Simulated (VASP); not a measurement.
Crystal: GaAgI3.

```
Ga Ag I
1.0
     3.56405    2.05770    4.91565
    -3.56405    2.05770    4.91565
     0.00000   -4.11541    4.91565
Ga Ag I
1 1 3
Direct
  0.32557 0.32557 0.32557
  0.70027 0.70027 0.70027
  0.78354 0.15813 0.78354
  0.78354 0.78354 0.15813
  0.15813 0.78354 0.78354
```

The cell was generated, and may not be a known phase.

```yaml
Program: VASP 6.6.1
Task: relaxation of cell and atoms
Functional: PBE
Potentials_or_basis: VASP PAW PBE potentials, release 64 (Ga_d, Ag, I)
Cutoff: 500 eV
k_mesh: 2 × 2 × 2
Occupations: gaussian, width 0.15 eV
Spin: no spin polarisation
```

At the start: pressure 7.4 GPa; volume 43.26 Å³/atom.

Task: Where does the relaxation end?

Result: Over 25 steps the energy falls by 1234.8 meV/atom and the volume is 38.64 Å³/atom (-10.7 %); space group R3m (No. 160, to 0.1 Å) before and after.

The path:
| step | energy change (eV) | largest force (eV/Å) | pressure (GPa) | volume (Å³) |
| --- | --- | --- | --- | --- |
| 1 | 0.0000 | 8.4259 | 7.40 | 216.30 |
| 2 | -4.2440 | 0.5100 | -2.54 | 282.13 |
| 3 | -4.2623 | 0.8409 | -2.08 | 262.83 |
| 4 | -4.2880 | 0.6217 | -2.35 | 270.45 |
| 5 | -4.2868 | 0.6675 | -2.29 | 268.54 |
| 6 | -4.7557 | 0.5001 | -1.89 | 243.26 |
| 7 | -5.1219 | 0.8813 | -0.18 | 211.71 |
| 8 | -5.1293 | 1.1790 | 0.40 | 206.11 |
| 9 | -5.4064 | 1.4902 | 0.80 | 194.94 |
| 10 | -5.3252 | 1.8583 | 7.51 | 159.10 |
| 11 | -5.5830 | 1.9833 | 2.44 | 180.14 |
| 12 | -5.8396 | 1.3504 | 1.40 | 182.40 |
| 13 | -6.0456 | 0.3438 | 0.49 | 185.96 |
| 14 | -6.0536 | 0.3347 | 0.43 | 186.69 |
| 15 | -6.0536 | 0.3413 | 0.42 | 186.80 |
| 16 | -6.0726 | 0.3115 | 0.19 | 188.54 |
| 17 | -6.1099 | 0.3013 | -0.40 | 193.81 |
| 18 | -6.1079 | 0.2895 | -1.27 | 204.60 |
| 19 | -6.1213 | 0.2961 | -0.85 | 198.88 |
| 20 | -6.1383 | 0.2571 | -0.71 | 197.92 |
| 21 | -6.1672 | 0.1140 | -0.20 | 195.04 |
| 22 | -6.1685 | 0.1351 | -0.04 | 194.24 |
| 23 | -6.1685 | 0.1302 | -0.07 | 194.35 |
| 24 | -6.1709 | 0.0981 | -0.04 | 194.02 |
| 25 | -6.1738 | 0.0529 | 0.03 | 193.21 |

Final structure:
```
CELL_PARAMETERS angstrom
4.03865 2.33172 3.41961
-4.03865 2.33172 3.41961
0.00000 -4.66343 3.41961
ATOMIC_POSITIONS crystal
Ga 0.34743 0.34743 0.34743
Ag 0.73060 0.73060 0.73060
I 0.72138 0.23024 0.72138
I 0.72138 0.72138 0.23024
I 0.23024 0.72138 0.72138
```

Caveat: the k points lie up to 0.54 Å⁻¹ apart in the final cell, too coarse for converged energies and pressures of a metal; an odd number of electrons without spin polarisation forces a metal; a magnetic or distorted state may lie lower; the relaxation stopped at a loose force limit of 0.08 eV/Å, so its end isn't a converged minimum.

Cost: the PBE cell relaxation behind this (5 atoms in its input) needed 16 min on one MPI rank of Intel Xeon 8481C. The command was `mpirun -np 1 vasp_std > vasp.out`. The host was shared with other jobs.
